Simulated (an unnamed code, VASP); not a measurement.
# One calculation of WC, two programs

```
CELL_PARAMETERS angstrom
2.92177 0.00000 0.00000
-1.46089 2.53033 0.00000
0.00000 0.00000 2.84708
ATOMIC_POSITIONS crystal
W 0.00000 0.00000 0.00000
C 0.66667 0.33333 0.50000
```

Alike in both runs: functional PBE; k mesh 18 × 18 × 14; occupations gaussian, width 0.1 eV; no spin polarisation.

The unnamed code relaxed the structure, and its values are those at the end. VASP's run is a single point on that final structure, the one shown.

```csv
,VASP,unnamed code
version,VASP 6.6.1,unnamed code
potentials or method,"VASP PAW PBE potentials, release 64 (W_sv, C)","scalar-relativistic, plane waves, PAW"
plane-wave cutoff (eV),520,420
valence electrons in the cell,18,18
```

|  | VASP | unnamed code | unnamed code less VASP |
| --- | --- | --- | --- |
| gap on the k mesh at the Fermi level (eV) | none | none | - |
| pressure (GPa) | 1.1 | 0.0 | -1.05 |

A gap of «none» marks a metal or a gap that the smearing closes.

Neither program's run includes spin-orbit coupling.

Time and hardware:

|  | unnamed code | VASP |
| --- | --- | --- |
| wall time | 9.9 s | not given |
| run on | 4 threads | 1 core |
| processor | Arm Neoverse V1 | Intel Xeon 6975P-C (Granite Rapids) |
| launch command | `dft run input.yaml --threads 4 --pin off --max-ram 9216MiB --backend cpu --events-out ev --progress --plain --runs-dir out` | `mpirun -np 1 vasp_std > vasp.out` |

Each run was timed once on a host shared with other jobs, which can slow it. The unnamed code's time covers its whole relaxation, of 4 steps. The unnamed code was a development build.
